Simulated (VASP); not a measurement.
Crystal: SbRu2.

```
Sb Ru
1.0
     0.00000    2.97511    2.97511
     2.97511    0.00000    2.97511
     2.97511    2.97511    0.00000
Sb Ru
1 2
Direct
  0.00000 0.00000 0.00000
  0.25000 0.25000 0.25000
  0.75000 0.75000 0.75000
```

* Program: VASP 6.6.1
* Task: relaxation of cell and atoms
* Functional: PBE
* Potentials or basis: VASP PAW PBE potentials, release 64 (Sb, Ru_pv)
* Cutoff: 500 eV
* k mesh: 6 × 6 × 6
* Occupations: gaussian, width 0.1 eV
* Spin: no spin polarisation

At the start: pressure 10.7 GPa; volume 17.56 Å³/atom.

Task: Where does the relaxation end?

Result: Over 3 steps the energy falls by 31.6 meV/atom and the volume is 18.59 Å³/atom (+5.9 %); space group Fm-3m (No. 225, to 0.1 Å) before and after.

The path:
| step | energy change (eV) | largest force (eV/Å) | pressure (GPa) | volume (Å³) |
| --- | --- | --- | --- | --- |
| 1 | 0.0000 | 0.0000 | 10.70 | 52.67 |
| 2 | 0.2222 | 0.0000 | -14.15 | 62.12 |
| 3 | -0.0949 | 0.0000 | -0.33 | 55.78 |

Final structure:
```cif
data_structure
_symmetry_space_group_name_H-M 'P 1'
_symmetry_Int_Tables_number 1
_cell_length_a 4.2888
_cell_length_b 4.2888
_cell_length_c 4.2888
_cell_angle_alpha 60.000
_cell_angle_beta 60.000
_cell_angle_gamma 60.000
_cell_volume 55.78
loop_
_atom_site_label
_atom_site_type_symbol
_atom_site_fract_x
_atom_site_fract_y
_atom_site_fract_z
_atom_site_occupancy
Sb1 Sb 0.00000 0.00000 0.00000 1
Ru1 Ru 0.25000 0.25000 0.25000 1
Ru2 Ru 0.75000 0.75000 0.75000 1
```

Timing: the PBE cell relaxation behind this (3 atoms in its input) needed 43 s (wall time) on one MPI rank of Intel Xeon 8481C. Launch command: `mpirun -np 1 vasp_std > vasp.out`. The host was shared with other jobs.
